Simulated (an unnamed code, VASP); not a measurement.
Two plane-wave programs on Na

```
Na
1.0
     3.79480    0.00000    0.00000
    -1.89740    3.28640    0.00000
     0.00000    0.00000    6.10304
Na
2
Direct
  0.20871 0.66667 0.25000
  0.79129 0.33333 0.75000
```

Change from the starting cell: mode 4 frozen in at -0.467 Å, equal normal strain along x and y +0.0133.

Alike in both runs: task single point; functional PBE; k mesh 15 × 15 × 8; occupations gaussian, width 0.15 eV; no spin polarisation.

```csv
,VASP,unnamed code
version,VASP 6.6.1,unnamed code
potentials or method,"VASP PAW PBE potentials, release 64 (Na_pv)","scalar-relativistic, plane waves, PAW"
plane-wave cutoff (eV),520,520
valence electrons in the cell,14,18
```

```tsv
	VASP	unnamed code	unnamed code less VASP
gap on the k mesh at the Fermi level (eV)	none	none	-
pressure (GPa)	-0.1	-0.1	+0.02
traceless stress, the component that is largest in VASP (GPa)	0.59	0.59	-0.002
rms of the force components (eV/Å)	0.067	0.067	-0.0002
```

Atom by atom the forces differ by 0.000 eV/Å (rms over components). A gap of «none» marks a metal or a gap that the smearing closes. VASP's potentials hold 14 valence electrons a cell and the unnamed code's 18, so a difference there can come from the potentials and not from the codes.

Cost of the runs:

|  | VASP | unnamed code |
| --- | --- | --- |
| wall time | not given | 17 s |
| run on | 1 core | 1 thread |
| processor | Intel Xeon 6975P-C (Granite Rapids) | AMD EPYC 9R45 (Zen 5) |
| launch command | `mpirun -np 1 vasp_std > vasp.out` | `dft run input.yaml --threads 1 --pin off --max-ram 2048MiB --backend cpu --events-out ev --progress --plain --runs-dir out` |

Each run was timed once on a shared host, so it is rough. A run may also have computed things that aren't shown. The unnamed code was a development build. These times show the scale of the cost.
